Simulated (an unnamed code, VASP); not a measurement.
Si2Ni: VASP beside the unnamed code

```xyz
9
Lattice="3.8512 0.0000 0.0000 0.0000 5.4465 0.0000 0.0000 0.0000 17.8512" Properties=species:S:1:pos:R:3 pbc="T T T"
Ni    0.0000    0.0000    7.0668
Ni    1.9256    2.7232    8.9256
Ni    0.0000    0.0000   10.7845
Si    1.9256    1.4536    6.9419
Si    1.9256    3.9929    6.9419
Si    0.0000    4.0699    8.9256
Si    0.0000    1.3765    8.9256
Si    1.9256    1.4536   10.9093
Si    1.9256    3.9929   10.9093
```

Alike in both runs: functional PBE; k mesh 10 × 8 × 1; occupations methfessel-paxton of order 1, width 0.1 eV; no spin polarisation.

The unnamed code relaxed the structure, and its values are those at the end. VASP's run is a single point on that final structure, the one shown.

|  | VASP | unnamed code |
| --- | --- | --- |
| version | VASP 6.6.1 | unnamed code |
| potentials or method | VASP PAW PBE potentials, release 64 (Ni, Si) | scalar-relativistic, plane waves, PAW |
| plane-wave cutoff (eV) | 520 | 420 |
| valence electrons in the cell | 54 | 78 |

```csv
,VASP,unnamed code,unnamed code less VASP
gap on the k mesh at the Fermi level (eV),none,none,-
rms of the force components (eV/Å),0.010,0.001,-0.0085
```

A gap of «none» marks a metal or a gap that the smearing closes. VASP's potentials hold 54 valence electrons a cell and the unnamed code's 78, so a difference there can come from the potentials and not from the codes. The unnamed code's warnings: xc potential rough in thin density.

Run times:

|  | VASP | unnamed code |
| --- | --- | --- |
| wall time | not given | 250 s |
| run on | 1 core | 2 threads |
| processor | virtual AMD Turin | AMD EPYC 7R13 (Zen 3) |
| launch command | `mpirun -np 1 vasp_std > vasp.out` | `dft run input.yaml --threads 2 --pin off --max-ram 22528MiB --backend cpu --events-out ev --progress --plain --runs-dir out` |

Each time is that of a single run on a shared host, so it is rough. The unnamed code's time covers its whole relaxation, of 12 steps. The unnamed code was a development build.
